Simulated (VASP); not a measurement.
A run of VASP 6.6.1 is set up as follows.

Contents of INCAR:

```
PREC = Accurate ; ENCUT = 520
EDIFF = 1E-6 ; ISMEAR = -1
SIGMA = 0.1 ; LREAL = False
LASPH = True ; NELM = 80
ALGO = Normal ; ISIF = 2
LWAVE = False ; LCHARG = True
GGA = PE ; LELF = True
LVHAR = True ; NBANDS = 34
```

File KPOINTS:

```
regular mesh
0
Gamma
  16 16 5
```

Contents of POSCAR:

```
Mn
1.0
    2.3812517118      0.0000000000      0.0000000000
   -1.1906258559      2.0622244753      0.0000000000
    0.0000000000      0.0000000000      7.6837288453
Mn
4
Direct
    1.0000000000      1.0000000000      0.0000000000
    1.0000000000      1.0000000000      0.5000000000
    0.3333333333      0.6666666667      0.2500000000
    0.6666666667      0.3333333333      0.7500000000
```

Potentials or basis: VASP PAW PBE potentials, release 64 (Mn_pv).

The run is started by

```sh
$ cat potpaw_PBE.64/Mn_pv/POTCAR > POTCAR
$ mpirun -np 1 vasp_std > vasp.out
```

(1) Predict the pressure.

(2) Predict the band gap on the k mesh.

Answers

(1) 47.3 GPa.

(2) zero (bands 26 and 27 overlap by 2.68 eV).

Caveat: the cell stands under pressure; the run has no spin polarisation.

Timing: the PBE single point behind this (4 atoms in its input) took 57 s (wall time) on one MPI rank of AMD EPYC 9R45 (Zen 5). The host was shared with other jobs.
